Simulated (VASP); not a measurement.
# RaSe (F-43m) in VASP: notebook

Runs on RaSe. Level: PBEsol. Tasks: single point.

Everything below comes from runs of VASP 6.6.1. Logs are shortened: lines on timing, memory, paths and dates and some standing lists are left out, and cuts for length are marked.

## 1. The cell of the first run

It takes space group F-43m (No. 216, cubic). Conventional cell: a = 7.975 Å, b = 7.975 Å, c = 7.975 Å, α = 90.00°, β = 90.00°, γ = 90.00°. Ra (site symmetry -43m) has 4 Se at 3.45 Å within 4.5 Å. Se (site symmetry -43m) has 4 Ra at 3.45 Å within 4.5 Å.

## 2. Single point, PBEsol (63.40 Å³/atom)

INCAR reads:

```
PREC     = Accurate       # precision mode
ENCUT    = 500            # plane-wave cutoff, eV
EDIFF    = 1E-6           # SCF threshold, eV
ISMEAR   = 0              # smearing method
SIGMA    = 0.05           # smearing width, eV
LREAL    = F              # projectors in reciprocal space
LASPH    = T              # aspherical terms in the spheres
NELM     = 120            # most SCF steps
ALGO     = Normal         # electronic algorithm
ISIF     = 2              # what is computed and relaxed
LWAVE    = F              # write WAVECAR
LCHARG   = F              # write CHGCAR
GGA      = PS             # functional
NBANDS   = 15             # bands
GGA_COMPAT= F
```

KPOINTS reads:

```
Automatic mesh
0
Gamma
  4 4 4
```

POSCAR reads:

```
RaSe
1.0
    0.0000000000      3.9875269042      3.9875269042
    3.9875269042      0.0000000000      3.9875269042
    3.9875269042      3.9875269042      0.0000000000
Ra Se
1 1
Direct
    0.0000000000      0.0000000000      0.0000000000
    0.2500000000      0.2500000000      0.2500000000
```

Potentials or basis: VASP PAW PBE potentials, release 64 (Ra_sv, Se).

Started as:

```sh
$ cat potpaw_PBE.64/Ra_sv/POTCAR potpaw_PBE.64/Se/POTCAR > POTCAR
$ mpirun -np 1 vasp_std > vasp.out
```

OUTCAR:

```text
PREC = Accurate
   ENCUT = 500
   EDIFF = 1E-6
   ISMEAR = 0
   LREAL = F
   LASPH = T
   NELM = 120
   ISIF = 2
   GGA = PS

 ion  position               nearest neighbor table
   1  0.000  0.000  0.000-
   2  0.250  0.250  0.250-

  LATTYP: Found a face centered cubic cell.
 ALAT       =     7.9750538084

  Lattice vectors:

 A1 = (   0.0000000000,   3.9875269042,   3.9875269042)
 A2 = (   3.9875269042,   0.0000000000,   3.9875269042)
 A3 = (   3.9875269042,   3.9875269042,   0.0000000000)

Analysis of symmetry for initial positions (statically):
=====================================================================
 Subroutine PRICEL returns:
 Original cell was already a primitive cell.

 Routine SETGRP: Setting up the symmetry group for a
 face centered cubic supercell.

 Subroutine GETGRP returns: Found 24 space group operations
 (whereof 24 operations were pure point group operations)
 out of a pool of 48 trial point group operations.

The static configuration has the point symmetry T_d .

Analysis of symmetry for dynamics (positions and initial velocities):
=====================================================================
 Subroutine PRICEL returns:
 Original cell was already a primitive cell.

 Routine SETGRP: Setting up the symmetry group for a
 face centered cubic supercell.

 Subroutine GETGRP returns: Found 24 space group operations
 (whereof 24 operations were pure point group operations)
 out of a pool of 48 trial point group operations.

The dynamic configuration has the point symmetry T_d .

 Subroutine INISYM returns: Found 24 space group operations
 (whereof 24 operations are pure point group operations),
 and found     1 'primitive' translations

----------------------------------------------------------------------------------------

                                     Primitive cell

  volume of cell :     126.8063

  direct lattice vectors                    reciprocal lattice vectors
     0.000000000  3.987526904  3.987526904    -0.125391003  0.125391003  0.125391003
     3.987526904  0.000000000  3.987526904     0.125391003 -0.125391003  0.125391003
     3.987526904  3.987526904  0.000000000     0.125391003  0.125391003 -0.125391003

  length of vectors
     5.639214628  5.639214628  5.639214628     0.217183589  0.217183589  0.217183589

  position of ions in fractional coordinates (direct lattice)
     0.000000000  0.000000000  0.000000000
     0.250000000  0.250000000  0.250000000

  ion indices of the primitive-cell ions
   primitive index   ion index
                 1           1
                 2           2

----------------------------------------------------------------------------------------

 KPOINTS: Automatic mesh

Automatic generation of k-mesh.
 Grid dimensions read from file:
 generate k-points for:    4    4    4

 Generating k-lattice:

  Cartesian coordinates                     Fractional coordinates (reciprocal lattice)
    -0.031347751  0.031347751  0.031347751     0.250000000  0.000000000  0.000000000
     0.031347751 -0.031347751  0.031347751     0.000000000  0.250000000  0.000000000
     0.031347751  0.031347751 -0.031347751     0.000000000  0.000000000  0.250000000

  Length of vectors
     0.054295897  0.054295897  0.054295897

  Shift w.r.t. Gamma in fractional coordinates (k-lattice)
     0.000000000  0.000000000  0.000000000

 Subroutine IBZKPT returns following result:
 ===========================================

 Found      8 irreducible k-points:

 Following reciprocal coordinates:
            Coordinates               Weight
  0.000000  0.000000  0.000000      1.000000
  0.250000  0.000000  0.000000      8.000000
  0.500000  0.000000  0.000000      4.000000
  0.250000  0.250000  0.000000      6.000000
  0.500000  0.250000  0.000000     24.000000
 -0.250000  0.250000  0.000000     12.000000
  0.500000  0.500000  0.000000      3.000000
 -0.250000  0.500000  0.250000      6.000000
   k-points           NKPTS =      8   k-points in BZ     NKDIM =      8   number of bands    NBANDS=     15
   number of dos      NEDOS =    301   number of ions     NIONS =      2
   total plane-waves  NPLWV =  74088
   dimension x,y,z NGX =    42 NGY =   42 NGZ =   42
   dimension x,y,z NGXF=    84 NGYF=   84 NGZF=   84
   ions per type =               1   1
   NGX,Y,Z   is equivalent  to a cutoff of  12.38, 12.38, 12.38 a.u.
   NGXF,Y,Z  is equivalent  to a cutoff of  24.76, 24.76, 24.76 a.u.
 SYSTEM =  unknown system
   PREC   = accura    normal or accurate (medium, high low for compatibility)
   ISTART =      0    job   : 0-new  1-cont  2-samecut
   ICHARG =      2    charge: 1-file 2-atom 10-const
   ISPIN  =      1    spin polarized calculation?
   LNONCOLLINEAR =      F non collinear calculations
   LSORBIT =      F    spin-orbit coupling
   LASPH  =      T    aspherical Exc in radial PAW
   ENCUT  =  500.0 eV  36.75 Ry    6.06 a.u.  10.28 10.28 10.28*2*pi/ulx,y,z
   NELM   =    120;   NELMIN=  2; NELMDL= -5     # of ELM steps
   EDIFF  = 0.1E-05   stopping-criterion for ELM
   LREAL  =      F    real-space projection
   EDIFFG = 0.1E-04   stopping-criterion for IOM
   NSW    =      0    number of steps for IOM
   IBRION =     -1    ionic relax: 0-MD 1-quasi-New 2-CG
   NFREE  =      0    steps in history (QN), initial steepest desc. (CG)
   ISIF   =      2    stress and relaxation
   ISYM   =      2    0-nonsym 1-usesym 2-fastsym
   POTIM  = 0.5000    time-step for ionic-motion
   TEBEG  =    0.0;   TEEND  =   0.0 temperature during run
   PSTRESS=    0.0 pullay stress
   NELECT =      16.0000    total number of electrons
   NUPDOWN=      -1.0000    fix difference up-down
   EMIN   =  10.00;   EMAX   =-10.00  energy-range for DOS
   EFERMI =   0.00;   METHOD = LEGACY
   ISMEAR =     0;   SIGMA  =   0.05  broadening in eV -4-tet -1-fermi 0-gaus
   EFERMI_NEDOS =   21; number of points for ismear=-14 and -15
   IALGO  =     38    algorithm
   IMIX   =      4    mixing-type and parameters
     AMIX     =   0.40;   BMIX     =  1.00
     AMIX_MAG =   1.60;   BMIX_MAG =  1.00
  volume/ion in A,a.u.               =      63.40       427.87
  Fermi-wavevector in a.u.,A,eV,Ry     =   0.821110  1.551672  9.173336  0.674221
  Thomas-Fermi vector in A             =   1.932211
   LORBIT       =      0    0 simple, 1 ext, 2 COOP (PROOUT), +10 PAW based schemes
   GGA     = PS    functional components
   LHFCALC =     F    Hartree Fock is set to
   AEXX    =    0.0000 exact exchange contribution
   IVDW    =     0    specifies the selected vdW correction
   LEPSILON=     F    determine dielectric tensor
   LRPA    =     F    only Hartree local field effects (RPA)
 non-spin polarized calculation
 Gauss-broadening in eV      SIGMA  =   0.05
  energy-cutoff  :      500.00
  volume of cell :      126.81
 maximum number of plane-waves:      3250
 NGX is ok and might be reduce to    42
   NGX = 21   NGY = 21   NGZ = 21

 number of electron      16.0000002 magnetization

 Free energy of the ion-electron system (eV)
  ---------------------------------------------------
  ext. energy  EPLUGINS =         0.00000000
  ---------------------------------------------------
  free energy    TOTEN  =        -8.37168547 eV

  energy without entropy =       -8.37168547  energy(sigma->0) =       -8.37168547

 E-fermi :  -0.2553     XC(G=0):  -6.5151

 val. band max:       -0.5442764308   @ k =  -0.2500   0.5000   0.2500
 cond. band min:       1.1640023908   @ k =   0.0000   0.0000   0.0000
 fundamental gap:      1.7082788216
 Fermi energy:        -0.2553425446

 k-point     1 :       0.0000    0.0000    0.0000
  band No.  band energies     occupation
      1     -29.5416      2.00000
      2     -11.1889      2.00000
      3     -11.1889      2.00000
      4     -11.1889      2.00000
      5     -10.6954      2.00000
      6      -0.9283      2.00000
      7      -0.9283      2.00000
      8      -0.9283      2.00000
      9       1.1640      0.00000
     10       4.1366      0.00000
     11       4.1366      0.00000
     12       5.4051      0.00000
     13       5.4051      0.00000
     14       5.4051      0.00000
     15       7.5238      0.00000

 k-point     2 :       0.2500    0.0000    0.0000
  band No.  band energies     occupation
      1     -29.5408      2.00000
      2     -11.4679      2.00000
      3     -11.1975      2.00000
      4     -11.1975      2.00000
      5     -10.3979      2.00000
      6      -1.1346      2.00000
      7      -0.8465      2.00000
      8      -0.8465      2.00000
      9       2.1845      0.00000
     10       3.9146      0.00000
     11       3.9146      0.00000
     12       4.8135      0.00000
     13       5.6631      0.00000
     14       5.8282      0.00000
     15       5.8282      0.00000

 k-point     3 :       0.5000    0.0000    0.0000
  band No.  band energies     occupation
      1     -29.5400      2.00000
      2     -11.6371      2.00000
      3     -11.2062      2.00000
      4     -11.2062      2.00000
      5     -10.2128      2.00000
      6      -1.1529      2.00000
      7      -0.7706      2.00000
      8      -0.7706      2.00000
      9       3.2096      0.00000
     10       3.5941      0.00000
     11       4.1568      0.00000
     12       4.1568      0.00000
     13       5.1246      0.00000
     14       5.1246      0.00000
     15       6.2249      0.00000
[... 55 lines left out ...]
 k-point     7 :       0.5000    0.5000    0.0000
  band No.  band energies     occupation
      1     -29.5395      2.00000
      2     -11.7057      2.00000
      3     -11.2310      2.00000
      4     -11.2310      2.00000
      5     -10.0922      2.00000
      6      -1.4256      2.00000
      7      -0.5492      2.00000
      8      -0.5492      2.00000
      9       2.6402      0.00000
     10       3.4469      0.00000
     11       5.0748      0.00000
     12       5.0748      0.00000
     13       5.1450      0.00000
     14       5.4878      0.00000
     15       6.0145      0.00000

 k-point     8 :      -0.2500    0.5000    0.2500
  band No.  band energies     occupation
      1     -29.5395      2.00000
      2     -11.6935      2.00000
      3     -11.2508      2.00000
      4     -11.2315      2.00000
      5     -10.0840      2.00000
      6      -1.1608      2.00000
      7      -0.8668      2.00000
      8      -0.5443      2.00000
      9       2.6469      0.00000
     10       3.4306      0.00000
     11       4.6883      0.00000
     12       4.9782      0.00000
     13       5.4242      0.00000
     14       5.9437      0.00000
     15       5.9841      0.00000

------------------------ aborting loop because EDIFF is reached ----------------------------------------

  FORCE on cell =-STRESS in cart. coord.  units (eV):
  Direction    XX          YY          ZZ          XY          YZ          ZX
  --------------------------------------------------------------------------------------
  -------------------------------------------------------------------------------------
  Total       -2.6003562     -2.6003562     -2.6003562      0.0000000      0.0000000     -0.0000000
  in kB      -32.8550815    -32.8550815    -32.8550815      0.0000000      0.0000000     -0.0000000
  external PRESSURE =     -32.8550815 kB  Pullay stress =       0.0000000 kB

 VOLUME and BASIS-vectors are now :
 -----------------------------------------------------------------------------
  energy-cutoff  :      500.00
  volume of cell :      126.81
      direct lattice vectors                 reciprocal lattice vectors
     0.000000000  3.987526904  3.987526904    -0.125391003  0.125391003  0.125391003
     3.987526904  0.000000000  3.987526904     0.125391003 -0.125391003  0.125391003
     3.987526904  3.987526904  0.000000000     0.125391003  0.125391003 -0.125391003

 POSITION                                       TOTAL-FORCE (eV/Angst)
 -----------------------------------------------------------------------------------
      0.00000      0.00000      0.00000        -0.000000     -0.000000      0.000000
      1.99376      1.99376      1.99376         0.000000      0.000000     -0.000000
 -----------------------------------------------------------------------------------
    total drift:                                0.000000      0.000000      0.000000

  FREE ENERGIE OF THE ION-ELECTRON SYSTEM (eV)
  ---------------------------------------------------
  free  energy   TOTEN  =        -8.3716854730 eV

  energy  without entropy=       -8.3716854730  energy(sigma->0) =       -8.37168547
```

Run time: 31 s. Hardware: 1 thread of AMD EPYC 7R43 (Zen 3), shared host; peak memory 0.22 GiB.

What came out:

```
Free energy            : -8.3717 eV
Pressure               : -3.3 GPa
Band gap on the k mesh : 1.71 eV (least direct gap 2.09 eV)
```

Caveat: the cell stands under tension; the PAW data sets were made with another functional, which shifts forces and pressure a little; spin-orbit coupling is left out, which moves the levels of the heavy elements. A k mesh can miss the band edges.

## 3. Single point, PBEsol

This run uses another cell than the first one, of 64.90 Å³/atom.

INCAR reads:

```
PREC = Accurate
ENCUT = 500
EDIFF = 1E-6
ISMEAR = 0
SIGMA = 0.05
LREAL = False
LASPH = True
NELM = 120
ALGO = Normal
ISIF = 2
LWAVE = False
LCHARG = False
GGA = PS
NBANDS = 15
GGA_COMPAT = False
```

KPOINTS reads:

```
regular mesh
0
Gamma
  4 4 4
```

POSCAR reads:

```
RaSe
1.0
    0.0000000000      4.0187242142      4.0187242142
    4.0187242142      0.0000000000      4.0187242142
    4.0187242142      4.0187242142      0.0000000000
Ra Se
1 1
Direct
    0.0000000000      0.0000000000      0.0000000000
    0.2500000000      0.2500000000      0.2500000000
```

Potentials or basis: VASP PAW PBE potentials, release 64 (Ra_sv, Se).

Started as:

```sh
$ cat potpaw_PBE.64/Ra_sv/POTCAR potpaw_PBE.64/Se/POTCAR > POTCAR
$ mpirun -np 1 vasp_std > vasp.out
```

Wall time 28 s (1 thread of AMD EPYC 7R43 (Zen 3), shared host); peak memory 0.22 GiB.

It converged, with:

```yaml
Free_energy: -8.3086 eV
Pressure: -3.5 GPa
Band_gap_on_the_k_mesh: 1.68 eV (least direct gap 2.04 eV)
```

Levels at points of the mesh, in eV from the valence-band top:
```tsv
k point	band 4	band 5	band 6	band 7	band 8	band 9	band 10	band 11	band 12	band 13
(0.00, 0.00, 0.00)	-10.72	-10.13	-0.36	-0.36	-0.36	1.68	4.64	4.64	5.88	5.88
(0.50, 0.00, 0.00)	-10.73	-9.70	-0.59	-0.21	-0.21	3.71	4.10	4.66	4.66	5.60
(0.50, 0.50, 0.00)	-10.75	-9.59	-0.85	0.00	0.00	3.17	3.96	5.55	5.55	5.61
```

Caveat: the cell stands under tension; the PAW data sets were made with another functional, which shifts forces and pressure a little; spin-orbit coupling is left out, which moves the levels of the heavy elements.

## 4. Single point, PBEsol (49.92 Å³/atom)

This run uses another cell than the first one, of 49.92 Å³/atom.

INCAR reads:

```
PREC     = Accurate       # precision mode
ENCUT    = 500            # plane-wave cutoff, eV
EDIFF    = 1E-6           # SCF threshold, eV
ISMEAR   = 0              # smearing method
SIGMA    = 0.05           # smearing width, eV
LREAL    = F              # projectors in reciprocal space
LASPH    = T              # aspherical terms in the spheres
NELM     = 120            # most SCF steps
ALGO     = Normal         # electronic algorithm
ISIF     = 2              # what is computed and relaxed
LWAVE    = F              # write WAVECAR
LCHARG   = T              # write CHGCAR
GGA      = PS             # functional
LELF     = T              # ELF
LVHAR    = T            
NBANDS   = 15             # bands
GGA_COMPAT= F
```

KPOINTS reads:

```
regular mesh
0
Gamma
  6 6 6
```

POSCAR reads:

```
RaSe
1.0
    0.0000000000      3.6821314446      3.6821314446
    3.6821314446      0.0000000000      3.6821314446
    3.6821314446      3.6821314446      0.0000000000
Ra Se
1 1
Direct
    0.0000000000      0.0000000000      0.0000000000
    0.2500000000      0.2500000000      0.2500000000
```

Started as:

```sh
$ cat potpaw_PBE.64/Ra_sv/POTCAR potpaw_PBE.64/Se/POTCAR > POTCAR
$ mpirun -np 1 vasp_std > vasp.out
```

Wall time 42 s (1 thread of AMD EPYC 7R43 (Zen 3), shared host); peak memory 0.22 GiB.

The run converged. Its results:

```yaml
Free_energy: -8.6743 eV
Pressure: 0.5 GPa
Band_gap_on_the_k_mesh: 1.92 eV (least direct gap 2.66 eV)
```

Levels at points of the mesh, in eV from the valence-band top:
```
           k point  band 5  band 6  band 7  band 8  band 9  band 10  band 11  band 12
(0.00, 0.00, 0.00)  -10.05   -0.74   -0.74   -0.74    1.92     5.01     5.01     6.50
(0.50, 0.00, 0.00)   -9.16   -0.77   -0.47   -0.47    4.11     4.51     5.08     5.08
(0.50, 0.50, 0.00)   -8.91   -1.33    0.00    0.00    3.23     4.21     6.23     6.23
```

Caveat: the PAW data sets were made with another functional, which shifts forces and pressure a little; spin-orbit coupling is left out, which moves the levels of the heavy elements. A k mesh can miss the band edges.

[end of part 1 of 2]
